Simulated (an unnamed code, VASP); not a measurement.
## One calculation of Ni, two programs

The input POSCAR:

```
Ni
1.0
    0.0000000000      1.7380692794      1.7380692794
    1.7380692794      0.0000000000      1.7380692794
    1.7380692794      1.7380692794      0.0000000000
Ni
1
Direct
    0.0000000000      0.0000000000      0.0000000000
```

INCAR.step1

```
PREC     = Accurate       # precision mode
ENCUT    = 520            # plane-wave cutoff, eV
ISMEAR   = -1             # smearing method
SIGMA    = 0.05           # smearing width, eV
LREAL    = F              # projectors in reciprocal space
LASPH    = T              # aspherical terms in the spheres
NELM     = 150            # most SCF steps
LNONCOLLINEAR= T              # non-collinear magnetism
MAGMOM   = 0 0 0.807      # initial moments
LSORBIT  = T              # spin-orbit coupling
GGA_COMPAT= F            
LMAXMIX  = 4              # l up to which the mixer works
NBANDS   = 21             # bands
GGA      = PE             # functional
ALGO     = Normal         # electronic algorithm
EDIFF    = 1E-4           # SCF threshold, eV
LWAVE    = T              # write WAVECAR
LCHARG   = F              # write CHGCAR
```

The input INCAR.step2:

```
PREC     = Accurate       # precision mode
ENCUT    = 520            # plane-wave cutoff, eV
EDIFF    = 1E-6           # SCF threshold, eV
ISMEAR   = -1             # smearing method
SIGMA    = 0.05           # smearing width, eV
LREAL    = F              # projectors in reciprocal space
LASPH    = T              # aspherical terms in the spheres
NELM     = 150            # most SCF steps
ALGO     = Normal         # electronic algorithm
ISIF     = 2              # what is computed and relaxed
LWAVE    = F              # write WAVECAR
LCHARG   = F              # write CHGCAR
LNONCOLLINEAR= T              # non-collinear magnetism
MAGMOM   = 0 0 0.807      # initial moments
LORBIT   = 11             # projections on sites
LSORBIT  = T              # spin-orbit coupling
GGA_COMPAT= F            
LORBMOM  = T            
LMAXMIX  = 4              # l up to which the mixer works
METAGGA  = R2SCAN         # meta-GGA
LMIXTAU  = T            
NBANDS   = 21             # bands
ISTART   = 1
```

The input KPOINTS:

```
Automatic mesh
0
Gamma
  15 15 15
```

Input for the unnamed code:

```yaml
crystal:
  lattice:
    - [0.0, 1.7380692794, 1.7380692794]
    - [1.7380692794, 0.0, 1.7380692794]
    - [1.7380692794, 1.7380692794, 0.0]
  atoms:
    - { symbol: Ni, position: [0.0, 0.0, 0.0], spin: 0.807, spin_axis: [0, 0, 1] }
hamiltonian:
  xc: r2scan
  pseudopotentials:
    kind: paw_fr
    paw:
      Ni: "pseudopotentials/Ni.paw"
basis:
  ecutwfc: 500
  fft_grid_basis: typed
kpoints:
  mp_grid: { grid: [15, 15, 15], shift: [0, 0, 0] }
magnetization:
  noncollinear: true
  spin_orbit: true
scf:
  occupations: { method: fermi_dirac, width: 0.05 }
```

Alike in both runs: task single point; functional r2SCAN; k mesh 15 × 15 × 15; occupations fermi-dirac, width 0.05 eV; non-collinear spin, spin-orbit coupling.

|  | VASP | unnamed code |
| --- | --- | --- |
| version | VASP 6.6.1 | unnamed code |
| potentials or method | VASP PAW PBE potentials, release 64 (Ni) | plane waves (500 eV) with PAW, fully relativistic with spin-orbit coupling |
| plane-wave cutoff (eV) | 520 | 500 |
| valence electrons in the cell | 10 | 18 |

The unnamed code gave:

```
net moment per atom (μB) : 0.71
```

Which values does VASP return?

net moment per atom (μB): 0.69.

VASP's potentials were made for PBE, not for r2SCAN. VASP's potentials hold 10 valence electrons a cell and the unnamed code's 18, so a difference there can come from the potentials and not from the codes.
